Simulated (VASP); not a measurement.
## AlBAs2: relaxation of cell and atoms with PBE

AlBAs2:

```
Al B As
1.0
     3.68311    0.00000    0.00000
     0.00000    3.68311    0.00000
     0.00000    0.00000    5.45112
Al B As
1 1 2
Cartesian
  1.8416 1.8416 2.7256
  0.0000 0.0000 0.0000
  0.0000 1.8416 1.1553
  1.8416 0.0000 4.2958
```

```yaml
Program: VASP 6.6.1
Task: relaxation of cell and atoms
Functional: PBE
Potentials_or_basis: VASP PAW PBE potentials, release 64 (Al, B, As)
Cutoff: 500 eV
k_mesh: 8 × 8 × 6
Occupations: gaussian, width 0.02 eV
Spin: no spin polarisation
Dipole_correction: no
Further_INCAR_settings: ALGO = Normal; EDIFF = 1e-07; IBRION = 2; EDIFFG = -0.01; NSW = 100; ISIF = 3
```

The relaxed volume is 18.54 Å³/atom and the relaxed cell is a = 3.686 Å, b = 3.686 Å, c = 5.459 Å, α = 90.00°, β = 90.00°, γ = 90.00°. The space group after relaxing (to 0.1 Å) is P-4m2 (No. 115), the energy gained by relaxing is 0.1 meV/atom and the ionic steps are 3. The pressure after relaxing is 0.0 GPa and the largest force after relaxing is 0.004 eV/Å. The band gap on the k mesh is 0.62 eV (least direct gap 0.73 eV).

Forces in eV/Å, atoms in the order of the input:
```
Al   0.000  0.000  0.000
B    0.000  0.000  0.000
As   0.000  0.000 -0.004
As   0.000  0.000  0.004
```

Stress tensor (GPa, compression positive):
```
-0.04  0.00  0.00
 0.00 -0.04  0.00
 0.00  0.00  0.05
```

Step by step:
| step | energy change (eV) | largest force (eV/Å) | pressure (GPa) | volume (Å³) |
| --- | --- | --- | --- | --- |
| 1 | 0.0000 | 0.0178 | 0.27 | 73.95 |
| 2 | -0.0002 | 0.0022 | -0.15 | 74.28 |
| 3 | -0.0002 | 0.0045 | -0.01 | 74.17 |

Final structure:
```
Al B As
1.0
     3.68594    0.00000    0.00000
     0.00000    3.68594    0.00000
     0.00000    0.00000    5.45922
Al B As
1 1 2
Direct
  0.50000 0.50000 0.50000
  0.00000 0.00000 0.00000
  0.00000 0.50000 0.21183
  0.50000 0.00000 0.78817
```

Levels at points of the mesh, in eV from the valence-band top:
| k point | band 6 | band 7 | band 8 | band 9 | band 10 | band 11 |
| --- | --- | --- | --- | --- | --- | --- |
| (0.00, 0.00, 0.00) | -0.49 | 0.00 | 0.00 | 0.73 | 0.74 | 2.93 |
| (0.50, 0.00, 0.00) | -3.85 | -2.50 | -0.71 | 1.94 | 3.68 | 4.08 |
| (0.50, 0.50, 0.00) | -3.49 | -3.49 | -2.85 | 0.90 | 0.90 | 1.26 |
| (0.00, 0.00, 0.50) | -3.19 | -1.04 | -1.04 | 1.12 | 1.52 | 3.34 |
| (0.50, 0.00, 0.50) | -1.78 | -1.72 | -0.62 | 0.62 | 2.19 | 3.34 |
| (0.50, 0.50, 0.50) | -4.42 | -4.14 | -4.14 | 3.87 | 3.87 | 4.01 |

Run time: 85 s on 1 thread of Intel Xeon 8481C (shared host), peak memory 0.22 GiB.

Caveat: semilocal functionals underestimate gaps, and a narrow one can read as zero. A k mesh can miss the band edges.
